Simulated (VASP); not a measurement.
# In2O3 (Ia-3) in VASP: notebook, part 3 of 3

VASP 6.6.1.

## (5) Relaxation of cell and atoms, PBE

INCAR

```
ALGO = Normal
EDIFF = 1E-6
EDIFFG = -0.04
ENCUT = 600
GGA = PE
IBRION = 2
ISIF = 3
ISMEAR = 0
LASPH = T
LCHARG = F
LREAL = Auto
LUSENCCL = F
LWAVE = F
NELM = 100
NSW = 90
PREC = Accurate
SIGMA = 0.1
```

KPOINTS

```
k-points
0
Gamma
  4 4 4
```

POSCAR

```
In2O3
1.0
   -5.0883616348      5.0883616348      5.0883616348
    5.0883616348     -5.0883616348      5.0883616348
    5.0883616348      5.0883616348     -5.0883616348
In O
16 24
Direct
    0.2840222200      0.5340222200      0.7500000000
    0.7159777800      0.4659777800      0.2500000000
    0.0000000000      0.5000000000      0.0000000000
    0.0000000000      0.0000000000      0.5000000000
    0.7500000000      0.2840222200      0.5340222200
    0.2500000000      0.7159777800      0.4659777800
    0.7840222200      0.0340222200      0.7500000000
    0.2159777800      0.9659777800      0.2500000000
    0.5340222200      0.7500000000      0.2840222200
    0.7500000000      0.7840222200      0.0340222200
    0.5000000000      0.0000000000      0.0000000000
    0.5000000000      0.5000000000      0.5000000000
    0.2500000000      0.2159777800      0.9659777800
    0.4659777800      0.2500000000      0.7159777800
    0.9659777800      0.2500000000      0.2159777800
    0.0340222200      0.7500000000      0.7840222200
    0.5368878300      0.7721506300      0.5447635200
    0.7721506300      0.5447635200      0.5368878300
    0.5078756900      0.2352628000      0.9631121700
    0.7726128900      0.7278493700      0.2647372000
    0.2278493700      0.4552364800      0.4631121700
    0.2726128900      0.0078756900      0.0447635200
    0.4552364800      0.4631121700      0.2278493700
    0.9552364800      0.7273871100      0.9921243100
    0.7352628000      0.2273871100      0.2721506300
    0.9631121700      0.5078756900      0.2352628000
    0.2352628000      0.9631121700      0.5078756900
    0.0447635200      0.2726128900      0.0078756900
    0.0368878300      0.4921243100      0.7647372000
    0.7273871100      0.9921243100      0.9552364800
    0.2721506300      0.7352628000      0.2273871100
    0.9921243100      0.9552364800      0.7273871100
    0.7278493700      0.2647372000      0.7726128900
    0.2647372000      0.7726128900      0.7278493700
    0.2273871100      0.2721506300      0.7352628000
    0.4921243100      0.7647372000      0.0368878300
    0.0078756900      0.0447635200      0.2726128900
    0.7647372000      0.0368878300      0.4921243100
    0.5447635200      0.5368878300      0.7721506300
    0.4631121700      0.2278493700      0.4552364800
```

Potentials or basis: VASP PAW PBE potentials, release 64 (In_d, O).

The run is started by

```sh
> cat potpaw_PBE.64/In_d/POTCAR potpaw_PBE.64/O/POTCAR > POTCAR
> mpirun -np 1 vasp_std > vasp.out
```

OUTCAR:

```text
EDIFF = 1E-6
   EDIFFG = -0.04
   ENCUT = 600
   GGA = PE
   IBRION = 2
   ISIF = 3
   ISMEAR = 0
   LASPH = T
   LREAL = Auto
   NELM = 100
   NSW = 90
   PREC = Accurate

 ion  position               nearest neighbor table
   1  0.284  0.534  0.750-  29 2.14  35 2.14  21 2.21  36 2.21  34 2.23  39 2.23  11 3.36  12 3.36
                            10 3.38   6 3.38  14 3.38  16 3.38   3 3.85   4 3.85  13 3.87  15 3.87
   2  0.716  0.466  0.250-  20 2.14  26 2.14  18 2.21  19 2.21  25 2.23  23 2.23  11 3.36  12 3.36
                            13 3.38   5 3.38   9 3.38  15 3.38   4 3.85   3 3.85  10 3.87   6 3.87
   3  0.000  0.500  0.000-  24 2.19  26 2.19  28 2.19  29 2.19  31 2.19  33 2.19   5 3.36   6 3.36
                             7 3.36   8 3.36  15 3.36  16 3.36   1 3.85   2 3.85  10 3.85  13 3.85
   4  0.000  0.000  0.500-  20 2.19  27 2.19  35 2.19  38 2.19  37 2.19  32 2.19   7 3.36   8 3.36
                             9 3.36  10 3.36  13 3.36  14 3.36   5 3.85   6 3.85  15 3.85  16 3.85
   5  0.750  0.284  0.534-  25 2.14  38 2.14  29 2.21  40 2.21  18 2.23  33 2.23   3 3.36  12 3.36
                            16 3.38   2 3.38  14 3.38   7 3.38   4 3.85  11 3.85  15 3.87   8 3.87
[... 602 lines left out ...]
 fundamental gap:      0.9277186374
 Fermi energy:         5.3639552740

 k-point     1 :       0.0000    0.0000    0.0000
  band No.  band energies     occupation
      1     -12.5525      2.00000
      2     -11.9980      2.00000
      3     -11.9980      2.00000
      4     -11.9285      2.00000
      5     -11.9285      2.00000
      6     -11.9285      2.00000
[... 1517 lines left out ...]
    187      11.2570      0.00000
    188      11.2570      0.00000
 [bands above 188 left out]

------------------------ aborting loop because EDIFF is reached ----------------------------------------

  FORCE on cell =-STRESS in cart. coord.  units (eV):
  Direction    XX          YY          ZZ          XY          YZ          ZX
  --------------------------------------------------------------------------------------
  -------------------------------------------------------------------------------------
  Total        0.1117884      0.1117884      0.1117884      0.0000000      0.0000000      0.0000000
  in kB        0.3285306      0.3285306      0.3285306      0.0000000      0.0000000      0.0000000
  external PRESSURE =       0.3285306 kB  Pullay stress =       0.0000000 kB
[... 55 lines left out ...]
  FREE ENERGIE OF THE ION-ELECTRON SYSTEM (eV)
  ---------------------------------------------------
  free  energy   TOTEN  =      -223.1517125860 eV

  energy  without entropy=     -223.1517125859  energy(sigma->0) =     -223.15171259

 reached required accuracy - stopping structural energy minimisation
```

Run time: 19 min. Hardware: 1 × NVIDIA H100 80GB with 1 thread of AMD EPYC 7R13 (Zen 3), shared host; peak memory 2 GiB.

What came out:

| Property | Result |
| --- | --- |
| Free energy | -223.1517 eV |
| Relaxed volume | 13.63 Å³/atom |
| Relaxed cell | a = 8.914 Å, b = 8.914 Å, c = 8.914 Å, α = 109.47°, β = 109.47°, γ = 109.47° |
| Space group after relaxing (to 0.1 Å) | Ia-3 (No. 206) |
| Energy gained by relaxing | 7.8 meV/atom |
| Ionic steps | 5 |
| Pressure after relaxing | 0.0 GPa |
| Largest force after relaxing | 0.027 eV/Å |
| Band gap on the k mesh | 0.93 eV |

Forces in eV/Å, atoms in the order of the input:
```
In   0.000  0.000 -0.012
In   0.000  0.000  0.012
In   0.000  0.000  0.000
In   0.000  0.000  0.000
In  -0.012  0.000  0.000
In   0.012  0.000  0.000
In   0.000  0.000 -0.012
In   0.000  0.000  0.012
In   0.000 -0.012  0.000
In  -0.012  0.000  0.000
In   0.000  0.000  0.000
In   0.000  0.000  0.000
In   0.012  0.000  0.000
In   0.000  0.012  0.000
In   0.000  0.012  0.000
In   0.000 -0.012  0.000
O   -0.017 -0.015  0.013
O   -0.015  0.013 -0.017
O    0.015 -0.013 -0.017
O    0.017 -0.015 -0.013
O    0.015 -0.013  0.017
O   -0.017 -0.015 -0.013
O   -0.013  0.017  0.015
O    0.013  0.017  0.015
O    0.013 -0.017  0.015
O   -0.017  0.015 -0.013
O   -0.013 -0.017  0.015
O   -0.013 -0.017 -0.015
O    0.017 -0.015  0.013
O    0.017  0.015  0.013
O    0.015  0.013 -0.017
O    0.015  0.013  0.017
O   -0.015 -0.013  0.017
O   -0.013  0.017 -0.015
O   -0.017  0.015  0.013
O   -0.015  0.013  0.017
O   -0.015 -0.013 -0.017
O    0.013  0.017 -0.015
O    0.013 -0.017 -0.015
O    0.017  0.015 -0.013
```

The path:
```tsv
step	energy change (eV)	largest force (eV/Å)	pressure (GPa)	volume (Å³)
1	0.0000	0.0616	5.53	526.98
2	-0.0696	0.1417	-4.27	562.44
3	-0.3080	0.0532	-0.07	545.38
4	-0.3080	0.0513	0.03	545.00
5	-0.3101	0.0266	0.03	545.17
```

Final structure:
```yaml
crystal:
  lattice:
    - [-5.14624, 5.14624, 5.14624]
    - [5.14624, -5.14624, 5.14624]
    - [5.14624, 5.14624, -5.14624]
  atoms:
    - { symbol: In, position: [0.28399, 0.53399, 0.75000] }
    - { symbol: In, position: [0.71601, 0.46601, 0.25000] }
    - { symbol: In, position: [0.00000, 0.50000, 0.00000] }
    - { symbol: In, position: [0.00000, 0.00000, 0.50000] }
    - { symbol: In, position: [0.75000, 0.28399, 0.53399] }
    - { symbol: In, position: [0.25000, 0.71601, 0.46601] }
    - { symbol: In, position: [0.78399, 0.03399, 0.75000] }
    - { symbol: In, position: [0.21601, 0.96601, 0.25000] }
    - { symbol: In, position: [0.53399, 0.75000, 0.28399] }
    - { symbol: In, position: [0.75000, 0.78399, 0.03399] }
    - { symbol: In, position: [0.50000, 0.00000, 0.00000] }
    - { symbol: In, position: [0.50000, 0.50000, 0.50000] }
    - { symbol: In, position: [0.25000, 0.21601, 0.96601] }
    - { symbol: In, position: [0.46601, 0.25000, 0.71601] }
    - { symbol: In, position: [0.96601, 0.25000, 0.21601] }
    - { symbol: In, position: [0.03399, 0.75000, 0.78399] }
    - { symbol: O, position: [0.53682, 0.77222, 0.54466] }
    - { symbol: O, position: [0.77222, 0.54466, 0.53682] }
    - { symbol: O, position: [0.50783, 0.23539, 0.96318] }
    - { symbol: O, position: [0.77244, 0.72778, 0.26461] }
    - { symbol: O, position: [0.22778, 0.45534, 0.46318] }
    - { symbol: O, position: [0.27244, 0.00783, 0.04466] }
    - { symbol: O, position: [0.45534, 0.46318, 0.22778] }
    - { symbol: O, position: [0.95534, 0.72756, 0.99217] }
    - { symbol: O, position: [0.73539, 0.22756, 0.27222] }
    - { symbol: O, position: [0.96318, 0.50783, 0.23539] }
    - { symbol: O, position: [0.23539, 0.96318, 0.50783] }
    - { symbol: O, position: [0.04466, 0.27244, 0.00783] }
    - { symbol: O, position: [0.03682, 0.49217, 0.76461] }
    - { symbol: O, position: [0.72756, 0.99217, 0.95534] }
    - { symbol: O, position: [0.27222, 0.73539, 0.22756] }
    - { symbol: O, position: [0.99217, 0.95534, 0.72756] }
    - { symbol: O, position: [0.72778, 0.26461, 0.77244] }
    - { symbol: O, position: [0.26461, 0.77244, 0.72778] }
    - { symbol: O, position: [0.22756, 0.27222, 0.73539] }
    - { symbol: O, position: [0.49217, 0.76461, 0.03682] }
    - { symbol: O, position: [0.00783, 0.04466, 0.27244] }
    - { symbol: O, position: [0.76461, 0.03682, 0.49217] }
    - { symbol: O, position: [0.54466, 0.53682, 0.77222] }
    - { symbol: O, position: [0.46318, 0.22778, 0.45534] }
```

Levels at points of the mesh, in eV from the valence-band top:
| k point | band 172 | band 173 | band 174 | band 175 | band 176 | band 177 | band 178 | band 179 | band 180 | band 181 |
| --- | --- | --- | --- | --- | --- | --- | --- | --- | --- | --- |
| (0.00, 0.00, 0.00) | -0.22 | -0.22 | 0.00 | 0.00 | 0.00 | 0.93 | 5.20 | 5.20 | 5.20 | 5.28 |
| (0.50, 0.00, 0.00) | -0.20 | -0.13 | -0.13 | -0.02 | -0.02 | 3.00 | 3.00 | 4.68 | 4.68 | 4.78 |
| (0.50, 0.50, 0.50) | -0.23 | -0.20 | -0.20 | -0.20 | -0.14 | 3.89 | 3.89 | 3.89 | 3.91 | 3.91 |

Caveat: spin-orbit coupling is left out, which moves the levels of the heavy elements.

## (6) Relaxation of cell and atoms, PBE

This run uses another cell than the first one, of 13.60 Å³/atom.

INCAR

```
SYSTEM = In2O3
ALGO = Normal ; EDIFF = 1E-6
EDIFFG = -0.01 ; ENCUT = 600
GGA = PE ; IBRION = 2
ISIF = 3 ; ISMEAR = 0
LASPH = .TRUE. ; LCHARG = .FALSE.
LREAL = Auto ; LUSENCCL = .FALSE.
LWAVE = .FALSE. ; NELM = 60
NSW = 100 ; PREC = Accurate
SIGMA = 0.02
```

KPOINTS

```
k-points
0
G
  4 4 4
  0 0 0
```

POSCAR

```
In2O3
1.0
   -5.1422404199      5.1422404199      5.1422404199
    5.1422404199     -5.1422404199      5.1422404199
    5.1422404199      5.1422404199     -5.1422404199
In O
16 24
Direct
    0.2838358241      0.5338358241      0.7500000000
    0.7161641759      0.4661641759      0.2500000000
    0.0000000000      0.5000000000      0.0000000000
    0.0000000000      0.0000000000      0.5000000000
    0.7500000000      0.2838358241      0.5338358241
    0.2500000000      0.7161641759      0.4661641759
    0.7838358241      0.0338358241      0.7500000000
    0.2161641759      0.9661641759      0.2500000000
    0.5338358241      0.7500000000      0.2838358241
    0.7500000000      0.7838358241      0.0338358241
    0.5000000000      0.0000000000      0.0000000000
    0.5000000000      0.5000000000      0.5000000000
    0.2500000000      0.2161641759      0.9661641759
    0.4661641759      0.2500000000      0.7161641759
    0.9661641759      0.2500000000      0.2161641759
    0.0338358241      0.7500000000      0.7838358241
    0.5369145080      0.7722634731      0.5445502318
    0.7722634731      0.5445502318      0.5369145080
    0.5076357238      0.2353489651      0.9630854920
    0.7722867587      0.7277365269      0.2646510349
    0.2277365269      0.4554497682      0.4630854920
    0.2722867587      0.0076357238      0.0445502318
    0.4554497682      0.4630854920      0.2277365269
    0.9554497682      0.7277132413      0.9923642762
    0.7353489651      0.2277132413      0.2722634731
    0.9630854920      0.5076357238      0.2353489651
    0.2353489651      0.9630854920      0.5076357238
    0.0445502318      0.2722867587      0.0076357238
    0.0369145080      0.4923642762      0.7646510349
    0.7277132413      0.9923642762      0.9554497682
    0.2722634731      0.7353489651      0.2277132413
    0.9923642762      0.9554497682      0.7277132413
    0.7277365269      0.2646510349      0.7722867587
    0.2646510349      0.7722867587      0.7277365269
    0.2277132413      0.2722634731      0.7353489651
    0.4923642762      0.7646510349      0.0369145080
    0.0076357238      0.0445502318      0.2722867587
    0.7646510349      0.0369145080      0.4923642762
    0.5445502318      0.5369145080      0.7722634731
    0.4630854920      0.2277365269      0.4554497682
```

Potentials or basis: VASP PAW PBE potentials, release 64 (In_d, O).

The run is started by

```sh
> cat potpaw_PBE.64/In_d/POTCAR potpaw_PBE.64/O/POTCAR > POTCAR
> mpirun -np 1 vasp_std > vasp.out
```

It took 22 min on 1 × NVIDIA H100 80GB with 1 thread of AMD EPYC 7R13 (Zen 3), shared host; peak memory 2 GiB.

It converged, with:

```yaml
Free_energy: -223.1884 eV
Relaxed_volume: 13.64 Å³/atom
Relaxed_cell: a = 8.915 Å, b = 8.915 Å, c = 8.915 Å, α = 109.47°, β = 109.47°, γ = 109.47°
Space_group_after_relaxing_to_0.1_Å: Ia-3 (No. 206)
Energy_gained_by_relaxing: 0.1 meV/atom
Ionic_steps: 5
Pressure_after_relaxing: 0.0 GPa
Largest_force_after_relaxing: 0.009 eV/Å
Band_gap_on_the_k_mesh: 0.93 eV
```

Forces on the atoms (eV/Å):
```
In   0.000  0.000 -0.004
In   0.000  0.000  0.004
In   0.000  0.000  0.000
In   0.000  0.000  0.000
In  -0.004  0.000  0.000
In   0.004  0.000  0.000
In   0.000  0.000 -0.004
In   0.000  0.000  0.004
In   0.000 -0.004  0.000
In  -0.004  0.000  0.000
In   0.000  0.000  0.000
In   0.000  0.000  0.000
In   0.004  0.000  0.000
In   0.000  0.004  0.000
In   0.000  0.004  0.000
In   0.000 -0.004  0.000
O   -0.004  0.001  0.007
O    0.001  0.007 -0.004
O   -0.001 -0.007 -0.004
O    0.004  0.001 -0.007
O   -0.001 -0.007  0.004
O   -0.004  0.001 -0.007
O   -0.007  0.004 -0.001
O    0.007  0.004 -0.001
O    0.007 -0.004 -0.001
O   -0.004 -0.001 -0.007
O   -0.007 -0.004 -0.001
O   -0.007 -0.004  0.001
O    0.004  0.001  0.007
O    0.004 -0.001  0.007
O   -0.001  0.007 -0.004
O   -0.001  0.007  0.004
O    0.001 -0.007  0.004
O   -0.007  0.004  0.001
O   -0.004 -0.001  0.007
O    0.001  0.007  0.004
O    0.001 -0.007 -0.004
O    0.007  0.004  0.001
O    0.007 -0.004  0.001
O    0.004 -0.001 -0.007
```

The path:
```csv
step,energy change (eV),largest force (eV/Å),pressure (GPa),volume (Å³)
1,0.0000,0.0256,0.38,543.90
2,-0.0013,0.0156,-0.48,546.45
3,-0.0021,0.0191,-0.06,545.51
4,-0.0021,0.0198,-0.04,545.45
5,-0.0025,0.0086,-0.01,545.41
```

Final structure:
```yaml
crystal:
  lattice:
    - [-5.14699, 5.14699, 5.14699]
    - [5.14699, -5.14699, 5.14699]
    - [5.14699, 5.14699, -5.14699]
  atoms:
    - { symbol: In, position: [0.28400, 0.53400, 0.75000] }
    - { symbol: In, position: [0.71600, 0.46600, 0.25000] }
    - { symbol: In, position: [0.00000, 0.50000, 0.00000] }
    - { symbol: In, position: [0.00000, 0.00000, 0.50000] }
    - { symbol: In, position: [0.75000, 0.28400, 0.53400] }
    - { symbol: In, position: [0.25000, 0.71600, 0.46600] }
    - { symbol: In, position: [0.78400, 0.03400, 0.75000] }
    - { symbol: In, position: [0.21600, 0.96600, 0.25000] }
    - { symbol: In, position: [0.53400, 0.75000, 0.28400] }
    - { symbol: In, position: [0.75000, 0.78400, 0.03400] }
    - { symbol: In, position: [0.50000, 0.00000, 0.00000] }
    - { symbol: In, position: [0.50000, 0.50000, 0.50000] }
    - { symbol: In, position: [0.25000, 0.21600, 0.96600] }
    - { symbol: In, position: [0.46600, 0.25000, 0.71600] }
    - { symbol: In, position: [0.96600, 0.25000, 0.21600] }
    - { symbol: In, position: [0.03400, 0.75000, 0.78400] }
    - { symbol: O, position: [0.53683, 0.77215, 0.54436] }
    - { symbol: O, position: [0.77215, 0.54436, 0.53683] }
    - { symbol: O, position: [0.50753, 0.23532, 0.96317] }
    - { symbol: O, position: [0.77221, 0.72785, 0.26468] }
    - { symbol: O, position: [0.22785, 0.45564, 0.46317] }
    - { symbol: O, position: [0.27221, 0.00753, 0.04436] }
    - { symbol: O, position: [0.45564, 0.46317, 0.22785] }
    - { symbol: O, position: [0.95564, 0.72779, 0.99247] }
    - { symbol: O, position: [0.73532, 0.22779, 0.27215] }
    - { symbol: O, position: [0.96317, 0.50753, 0.23532] }
    - { symbol: O, position: [0.23532, 0.96317, 0.50753] }
    - { symbol: O, position: [0.04436, 0.27221, 0.00753] }
    - { symbol: O, position: [0.03683, 0.49247, 0.76468] }
    - { symbol: O, position: [0.72779, 0.99247, 0.95564] }
    - { symbol: O, position: [0.27215, 0.73532, 0.22779] }
    - { symbol: O, position: [0.99247, 0.95564, 0.72779] }
    - { symbol: O, position: [0.72785, 0.26468, 0.77221] }
    - { symbol: O, position: [0.26468, 0.77221, 0.72785] }
    - { symbol: O, position: [0.22779, 0.27215, 0.73532] }
    - { symbol: O, position: [0.49247, 0.76468, 0.03683] }
    - { symbol: O, position: [0.00753, 0.04436, 0.27221] }
    - { symbol: O, position: [0.76468, 0.03683, 0.49247] }
    - { symbol: O, position: [0.54436, 0.53683, 0.77215] }
    - { symbol: O, position: [0.46317, 0.22785, 0.45564] }
```

Levels at points of the mesh, in eV from the valence-band top:
| k point | band 174 | band 175 | band 176 | band 177 | band 178 | band 179 |
| --- | --- | --- | --- | --- | --- | --- |
| (0.00, 0.00, 0.00) | 0.00 | 0.00 | 0.00 | 0.93 | 5.20 | 5.20 |
| (0.50, 0.00, 0.00) | -0.13 | -0.02 | -0.02 | 3.00 | 3.00 | 4.68 |
| (0.50, 0.50, 0.50) | -0.20 | -0.20 | -0.14 | 3.88 | 3.88 | 3.88 |

Caveat: spin-orbit coupling is left out, which moves the levels of the heavy elements.

## (7) Summary

```tsv
task	cell	cutoff (eV)	smearing	gap on the mesh (eV)	pressure (GPa)	relaxed volume (Å³/atom)	largest force (eV/Å)
single point	a = 8.813 Å, angles 109.5°, 40 atoms, atomic positions A	520	gaussian 0.1 eV	1.11	5.7	-	0.06
single point	a = 8.907 Å, angles 109.5°, 40 atoms, atomic positions B	520	gaussian 0.1 eV	0.94	0.6	-	0.02
single point	a = 8.910 Å, angles 109.5°, 40 atoms, atomic positions C	520	gaussian 0.02 eV	0.93	0.4	-	0.02
relaxation of cell and atoms	relaxed from a = 8.813 Å, angles 109.5°, 40 atoms, atomic positions A	600	gaussian 0.1 eV	0.93	0.0	13.63	0.03
relaxation of cell and atoms	relaxed from a = 8.907 Å, angles 109.5°, 40 atoms, atomic positions B	600	gaussian 0.02 eV	0.93	0.0	13.64	0.01
```

Alike in all rows: level PBE; potentials or basis VASP PAW PBE potentials, release 64 (In_d, O); no spin polarisation; k mesh 4 × 4 × 4.

Caveats: spin-orbit coupling is left out, which moves the levels of the heavy elements; the cell stands under pressure (at least some runs).

Total energies depend on the potentials used, so only differences within one code and one set of settings carry meaning.
